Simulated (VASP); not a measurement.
CdF2, 3 atoms in the cell. The structure is cubic, space group Fm-3m (No. 225). The conventional cell has a = 5.481 Å, b = 5.481 Å, c = 5.481 Å, α = 90.00°, β = 90.00°, γ = 90.00°. Within 3.1 Å of Cd (site symmetry m-3m) lie 8 F at 2.37 Å. Within 3.1 Å of F (site symmetry -43m) lie 4 Cd at 2.37 Å and 6 F at 2.74 Å. 

- Program: VASP 6.6.1
- Task: single point
- Functional: revPBE
- Potentials or basis: VASP PAW PBE potentials, release 64 (Cd, F)
- Cutoff: 600 eV
- k mesh: 8 × 8 × 8
- Occupations: gaussian, width 0.02 eV
- Spin: no spin polarisation
- Dipole correction: no
- Further INCAR settings: ALGO = Normal; EDIFF = 1e-06; NBANDS = 20

Potentials or basis: VASP PAW PBE potentials, release 64 (Cd, F).

Run with:

```bash
$ cat potpaw_PBE.64/Cd/POTCAR potpaw_PBE.64/F/POTCAR > POTCAR
$ mpirun -np 1 vasp_std > vasp.out
```

Hardware: 1 thread of Intel Xeon 8481C, with other jobs on the host.

**Question.** How long does it take, and how much memory?

**Answer.** Run time: 15 s on 1 thread of Intel Xeon 8481C, with other jobs on the host, peak memory 0.18 GiB. Counts: scf iterations 14, k points 29.
